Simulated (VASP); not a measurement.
A run of VASP 6.6.1 is set up as follows.

The input INCAR:

```
PREC = Accurate
ENCUT = 690
EDIFF = 1E-6
ISMEAR = -1
SIGMA = 0.05
LREAL = False
LASPH = True
NELM = 200
ALGO = Normal
ISIF = 2
LWAVE = False
LCHARG = False
ISPIN = 2
MAGMOM = 2 2
LORBIT = 11
LMAXMIX = 4
GGA = B5
ALDAX = 1.0
AGGAX = 1.0
AGGAC = 1.0
ALDAC = 0.0
IVDW = 13
VDW_S6 = 1.0
VDW_S8 = 2.34076671
VDW_A1 = 0.44488865
VDW_A2 = 4.0933009
NBANDS = 28
GGA_COMPAT = False
```

Contents of KPOINTS:

```
Automatic mesh
0
Gamma
  12 12 7
```

POSCAR

```
Co
1.0
    2.4554087999      0.0000000000      0.0000000000
   -1.2277044000      2.1264463974      0.0000000000
    0.0000000000      0.0000000000      3.9941557227
Co
2
Direct
    0.6666666667      0.3333333333      0.7500000000
    0.3333333333      0.6666666667      0.2500000000
```

Potentials or basis: VASP PAW PBE potentials, release 64 (Co_sv).

Command:

```bash
$ cat potpaw_PBE.64/Co_sv/POTCAR > POTCAR
$ mpirun -np 1 vasp_std > vasp.out
```

Predict the pressure.

4.8 GPa.

What does it give for the net moment?

3.07 μB per cell.

What does it give for the site moments?

Co +1.59 μB.

Predict the dispersion energy per atom.

-0.862 eV.

Stress tensor (GPa, compression positive):
```
5.75 0.00 0.00
0.00 5.75 0.00
0.00 0.00 2.98
```

Caveat: the cell stands under pressure; the PAW data sets were made with another functional, which shifts forces and pressure a little.

Time and hardware: the BLYP+D4 single point behind this (2 atoms in its input) took 56 s on one MPI rank of Intel Xeon 6975P-C (Granite Rapids). The host was shared with other jobs, which can slow a run.
